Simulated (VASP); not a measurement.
## Rh: single point with LDA

Rh:

```
Rh
1.0
     0.00000    1.94931    1.94931
     1.94931    0.00000    1.94931
     1.94931    1.94931    0.00000
Rh
1
Direct
  0.00000 0.00000 0.00000
```

* Program: VASP 6.6.1
* Task: single point
* Functional: LDA
* Potentials or basis: VASP PAW LDA potentials, release 64 (Rh_pv)
* Cutoff: 520 eV
* k mesh: 22 × 22 × 22
* Occupations: gaussian, width 0.15 eV
* Spin: collinear spin, ferromagnetic start
* Starting moments: [0.75] μB
* Fixed moment: 0.75 μB
* Dipole correction: no
* Further INCAR settings: ALGO = Normal; EDIFF = 1e-06; NBANDS = 18

```
Pressure                                              : -22.7 GPa
Net moment                                            : 0.75 μB per cell
Site moments                                          : Rh +0.73 μB
Valence electrons inside the program's atomic spheres : Rh 13.66
```

Wall time 50 s on 1 thread of Intel(R) Xeon(R) 6975P-C (Granite Rapids), on a shared host, peak memory 0.23 GiB.

Caveat: the cell stands under tension; the total moment is fixed, so each spin has its own Fermi level and the state may be an excited one.
